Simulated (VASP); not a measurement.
# Ce (Fm-3m) in VASP: further runs, part 2 of 2

VASP 6.6.1. The steps go on from the part before.

## 3. Single point, LDA, collinear spin, ferromagnetic start

The input, INCAR:

```
PREC = Accurate
ENCUT = 500
EDIFF = 1E-6
ISMEAR = 1
SIGMA = 0.3
LREAL = F
LASPH = T
NELM = 200
ALGO = Normal
ISIF = 2
LWAVE = F
LCHARG = F
ISPIN = 2
MAGMOM = 1
LORBIT = 11
LMAXMIX = 6
GGA = CA
NBANDS = 16
GGA_COMPAT = F
```

The input, KPOINTS:

```
Automatic mesh
0
Gamma
  12 12 12
```

The input, POSCAR:

```
Ce
1.0
    0.0000000000      2.2611878689      2.2611878689
    2.2611878689      0.0000000000      2.2611878689
    2.2611878689      2.2611878689      0.0000000000
Ce
1
Direct
    0.0000000000      0.0000000000      0.0000000000
```

Potentials or basis: VASP PAW LDA potentials, release 64 (Ce).

Launch:

```sh
$ cat potpaw_LDA.64/Ce/POTCAR > POTCAR
$ mpirun -np 1 vasp_std > vasp.out
```

Run time: 43 s. Hardware: 1 thread of Intel Xeon (Emerald Rapids), shared host; peak memory 0.17 GiB.

The run converged. Its results:

```
Free energy                                           : -6.8926 eV
Pressure                                              : -1.0 GPa
Band gap on the k mesh                                : zero (filled and empty bands overlap)
Net moment                                            : 0.00 μB per cell
Valence electrons inside the program's atomic spheres : Ce 10.15
```

Levels at points of the mesh, in eV from the Fermi level:
Spin up:
```tsv
k point	band 2	band 3	band 4	band 5	band 6	band 7	band 8	band 9	band 10	band 11
(0.00, 0.00, 0.00)	-15.31	-15.31	-15.31	-2.41	-0.40	0.36	0.36	0.36	1.29	1.29
(0.50, 0.00, 0.00)	-19.33	-15.83	-15.83	-2.27	-0.30	0.44	0.44	0.88	1.11	1.11
(0.50, 0.50, 0.00)	-19.02	-16.78	-16.78	-3.45	-2.79	0.49	0.67	0.67	0.81	0.98
```
Spin down:
| k point | band 4 | band 5 | band 6 | band 7 | band 8 | band 9 |
| --- | --- | --- | --- | --- | --- | --- |
| (0.00, 0.00, 0.00) | -15.31 | -2.41 | -0.40 | 0.36 | 0.36 | 0.36 |
| (0.50, 0.00, 0.00) | -15.83 | -2.27 | -0.30 | 0.44 | 0.44 | 0.88 |
| (0.50, 0.50, 0.00) | -16.78 | -3.45 | -2.79 | 0.49 | 0.67 | 0.67 |

Caveat: the magnetic or orbital state may not be the lowest; the moments typed at the start vanished in this run; spin-orbit coupling is left out, which moves the levels of the heavy elements; semilocal functionals describe open f shells poorly, which spoils levels, moments and volumes.

## 4. Single point, LDA, collinear spin, ferromagnetic start

The input, INCAR:

```
SYSTEM = Ce
PREC = Accurate ; ENCUT = 500
EDIFF = 1E-6 ; ISMEAR = 1
SIGMA = 0.1 ; LREAL = .FALSE.
LASPH = .TRUE. ; NELM = 200
ALGO = Normal ; ISIF = 2
LWAVE = .FALSE. ; LCHARG = .TRUE.
ISPIN = 2 ; MAGMOM = 1
LORBIT = 11 ; LMAXMIX = 6
LELF = .TRUE. ; LVHAR = .TRUE.
NBANDS = 16 ; GGA_COMPAT = .FALSE.
```

The input, KPOINTS:

```
regular mesh
0
G
  12 12 12
  0 0 0
```

POSCAR is that of step 3.

Potentials or basis: VASP PAW LDA potentials, release 64 (Ce).

Launch:

```sh
$ cat potpaw_LDA.64/Ce/POTCAR > POTCAR
$ mpirun -np 1 vasp_std > vasp.out
```

OUTCAR:

```text
SYSTEM = Ce
   PREC = Accurate
   ENCUT = 500
   EDIFF = 1E-6
   ISMEAR = 1
   LREAL = .FALSE.
   LASPH = .TRUE.
   NELM = 200
   ISIF = 2
   ISPIN = 2
   LORBIT = 11

 ion  position               nearest neighbor table
   1  0.000  0.000  0.000-

  LATTYP: Found a face centered cubic cell.
 ALAT       =     4.5223757378

  Lattice vectors:

 A1 = (   0.0000000000,   2.2611878689,   2.2611878689)
 A2 = (   2.2611878689,   0.0000000000,   2.2611878689)
 A3 = (   2.2611878689,   2.2611878689,   0.0000000000)

Analysis of symmetry for initial positions (statically):
=====================================================================
 Subroutine PRICEL returns:
 Original cell was already a primitive cell.

 Routine SETGRP: Setting up the symmetry group for a
 face centered cubic supercell.

 Subroutine GETGRP returns: Found 48 space group operations
 (whereof 48 operations were pure point group operations)
 out of a pool of 48 trial point group operations.

The static configuration has the point symmetry O_h .

Analysis of symmetry for dynamics (positions and initial velocities):
[... 641 lines left out ...]

 k-point     1 :       0.0000    0.0000    0.0000
  band No.  band energies     occupation
      1     -24.1105      1.00000
      2      -4.5802      1.00000
      3      -4.5802      1.00000
      4      -4.5802      1.00000
      5       8.3211      1.00000
      6      10.3419      1.00000
[... 435 lines left out ...]
      5       9.2969      1.00000
      6      10.0705      1.00000
[... 8 lines left out ...]
     15      15.0676      0.00000
     16      18.9586      0.00000

 [... further k-points ...]

------------------------ aborting loop because EDIFF is reached ----------------------------------------

  FORCE on cell =-STRESS in cart. coord.  units (eV):
  Direction    XX          YY          ZZ          XY          YZ          ZX
  --------------------------------------------------------------------------------------
  -------------------------------------------------------------------------------------
  Total       -0.0822746     -0.0822746     -0.0822746      0.0000000      0.0000000      0.0000000
  in kB       -5.7008055     -5.7008055     -5.7008055      0.0000000      0.0000000      0.0000000
  external PRESSURE =      -5.7008055 kB  Pullay stress =       0.0000000 kB

 VOLUME and BASIS-vectors are now :
 -----------------------------------------------------------------------------
  energy-cutoff  :      500.00
  volume of cell :       23.12
      direct lattice vectors                 reciprocal lattice vectors
     0.000000000  2.261187869  2.261187869    -0.221122715  0.221122715  0.221122715
     2.261187869  0.000000000  2.261187869     0.221122715 -0.221122715  0.221122715
     2.261187869  2.261187869  0.000000000     0.221122715  0.221122715 -0.221122715

 POSITION                                       TOTAL-FORCE (eV/Angst)
 -----------------------------------------------------------------------------------
      0.00000      0.00000      0.00000         0.000000      0.000000      0.000000
 -----------------------------------------------------------------------------------
    total drift:                                0.000000     -0.000000     -0.000000

  FREE ENERGIE OF THE ION-ELECTRON SYSTEM (eV)
  ---------------------------------------------------
  free  energy   TOTEN  =        -6.9009318614 eV

  energy  without entropy=       -6.9021134804  energy(sigma->0) =       -6.90132573

 total charge

# of ion       s       p       d       f       tot
--------------------------------------------------
    1        2.087   5.534   1.402   1.124  10.148

 magnetization (x)

# of ion       s       p       d       f       tot
--------------------------------------------------
    1        0.000  -0.000  -0.000   0.000   0.000
```

stdout:

```text
POSCAR found type information on POSCAR Ce
 POSCAR found :  1 types and       1 ions
 scaLAPACK will be used
 LDA part: xc-table for (Slater(with rela. corr.)+CA(PZ))
 , standard interpolation
 POSCAR, INCAR and KPOINTS ok, starting setup
 FFT: planning ... GRIDC
 FFT: planning ... GRID_SOFT
 FFT: planning ... GRID
 WAVECAR not read
 entering main loop
```

It took 32 s on 1 thread of Intel Xeon (Emerald Rapids), shared host; peak memory 0.17 GiB.

What came out:

| Property | Result |
| --- | --- |
| Free energy | -6.9009 eV |
| Pressure | -0.6 GPa |
| Band gap on the k mesh | zero (filled and empty bands overlap) |
| Net moment | 0.00 μB per cell |
| Valence electrons inside the program's atomic spheres | Ce 10.15 |

Caveat: the magnetic or orbital state may not be the lowest; the moments typed at the start vanished in this run; spin-orbit coupling is left out, which moves the levels of the heavy elements; semilocal functionals describe open f shells poorly, which spoils levels, moments and volumes. The state reached can hang on the start; a lower one may exist.

## 5. Overview

| smearing | gap on the mesh (eV) | pressure (GPa) | moment (μB) |
| --- | --- | --- | --- |
| fermi-dirac 0.05 eV | none | -0.6 | 0.00 |
| methfessel-paxton 0.3 eV | none | -1.0 | 0.00 |
| methfessel-paxton 0.1 eV | none | -0.6 | 0.00 |

Alike in all rows: task single point; level LDA; potentials or basis VASP PAW LDA potentials, release 64 (Ce); spin collinear, ferromagnetic start; cell as given; k mesh 12 × 12 × 12; cutoff (eV) 500.

Caveats: the magnetic or orbital state may not be the lowest; the moments typed at the start vanished in this run; spin-orbit coupling is left out, which moves the levels of the heavy elements; semilocal functionals describe open f shells poorly, which spoils levels, moments and volumes.

Total energies depend on the potentials used, so only differences within one code and one set of settings carry meaning.
